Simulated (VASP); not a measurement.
## Br: single point with PBE+D3(BJ)

Br:

```
Br
1.0
    -1.39795    1.39795    3.38265
     1.39795   -1.39795    3.38265
     1.39795    1.39795   -3.38265
Br
1
Cartesian
  0.0000 0.0000 0.0000
```

```
Program                : VASP 6.6.1
Task                   : single point
Functional             : PBE
Dispersion             : D3(BJ)
Potentials or basis    : VASP PAW PBE potentials, release 64 (Br)
Cutoff                 : 520 eV
k mesh                 : 22 × 22 × 22
Occupations            : gaussian, width 0.15 eV
Spin                   : no spin polarisation
Dipole correction      : no
Further INCAR settings : ALGO = Normal; EDIFF = 1e-06; NBANDS = 10
```

```json
{"Pressure": "2.4 GPa", "Band gap on the k mesh": "zero (an odd number of electrons rules out a gap without spin polarisation)", "Dispersion energy per atom": "-0.277 eV"}
```

Stress tensor (GPa, compression positive):
```
3.05 0.00 0.00
0.00 3.05 0.00
0.00 0.00 1.19
```

Levels at points of the mesh, in eV from the Fermi level:
```
           k point  band 1  band 2  band 3  band 4  band 5  band 6  band 7  band 8
(0.00, 0.00, 0.00)  -16.77   -2.30    1.03    1.03    5.55    9.75   10.55   15.80
(0.50, 0.00, 0.00)  -14.87   -6.36   -2.11    1.99    6.04   12.11   13.48   15.12
(0.50, 0.50, 0.00)  -13.18   -4.93   -4.51   -0.77    5.07    7.89   12.94   14.14
(0.50, 0.50, 0.50)  -16.40   -5.13    0.78    0.78    9.05    9.29   12.86   18.84
```

It took 3.5 min on 1 thread of Intel(R) Xeon(R) Platinum 8488C (Sapphire Rapids), with other jobs on the host, peak memory 0.35 GiB.

Caveat: an odd number of electrons without spin polarisation forces a metal; a magnetic or distorted state may lie lower.
